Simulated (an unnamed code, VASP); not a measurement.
Pt in VASP and in the unnamed code

INCAR

```
SYSTEM = Pt
ALGO = Fast
EDIFF = 1E-6
ENCUT = 520
GGA = PS
ISIF = 2
ISMEAR = 0
LASPH = .True.
LCHARG = .False.
LREAL = .False.
LWAVE = .False.
NBANDS = 11
NELM = 80
PREC = Accurate
SIGMA = 0.15
```

The input KPOINTS:

```
k-points
0
Gamma
  26 26 26
  0 0 0
```

File POSCAR:

```
Pt
1.0
   -1.5292611892      1.5916800132      1.5604706012
    1.5292611892     -1.5916800132      1.5604706012
    1.5292611892      1.5916800132     -1.5604706012
Pt
1
Direct
    0.0000000000      0.0000000000      0.0000000000
```

Input for the unnamed code:

```yaml
crystal:
  lattice:
    - [-1.5292611892, 1.5916800132, 1.5604706012]
    - [1.5292611892, -1.5916800132, 1.5604706012]
    - [1.5292611892, 1.5916800132, -1.5604706012]
  atoms:
    - { symbol: Pt, position: [0.0, 0.0, 0.0] }
basis:
  ecutwfc: 420
kpoints:
  mp_grid: { grid: [26, 26, 26] }
hamiltonian:
  xc: pbesol
scf:
  occupations: { method: gaussian, width: 0.15 }
output:
  forces: true
  stress: true
  eigenvalues: true
```

Change from the starting cell: strain -0.0200 x Voigt [1, -1, 0, 0, 0, 0], atoms carried along.

Alike in both runs: task single point; functional PBEsol; k mesh 26 × 26 × 26; occupations gaussian, width 0.15 eV; no spin polarisation.

|  | VASP | unnamed code |
| --- | --- | --- |
| version | VASP 6.6.1 | unnamed code |
| potentials or method | VASP PAW PBE potentials, release 64 (Pt) | scalar-relativistic, plane waves, PAW |
| plane-wave cutoff (eV) | 520 | 420 |
| valence electrons in the cell | 10 | 18 |

```tsv
	VASP	unnamed code	unnamed code less VASP
gap on the k mesh at the Fermi level (eV)	none	none	-
pressure (GPa)	-0.2	0.2	+0.37
traceless stress, the component that is largest in VASP (GPa)	-2.08	-2.08	+0.001
```

VASP's potentials were made for PBE, not for PBEsol. A gap of «none» marks a metal or a gap that the smearing closes. VASP's potentials hold 10 valence electrons a cell and the unnamed code's 18, so a difference there can come from the potentials and not from the codes.

Spin-orbit coupling is off throughout.

Run times:

|  | VASP | unnamed code |
| --- | --- | --- |
| wall time | not given | 25 s |
| run on | 1 core | 1 thread |
| processor | virtual AMD Turin | Arm Neoverse V1 |
| launch command | `mpirun -np 1 vasp_std > vasp.out` | `dft run input.yaml --threads 1 --pin off --max-ram 2560MiB --backend cpu --events-out ev --progress --plain --runs-dir out` |

Each time is that of a single run on a host shared with other jobs, which can slow it. A time includes anything else that the run computed. The unnamed code was a development build. These times show the scale of the cost.
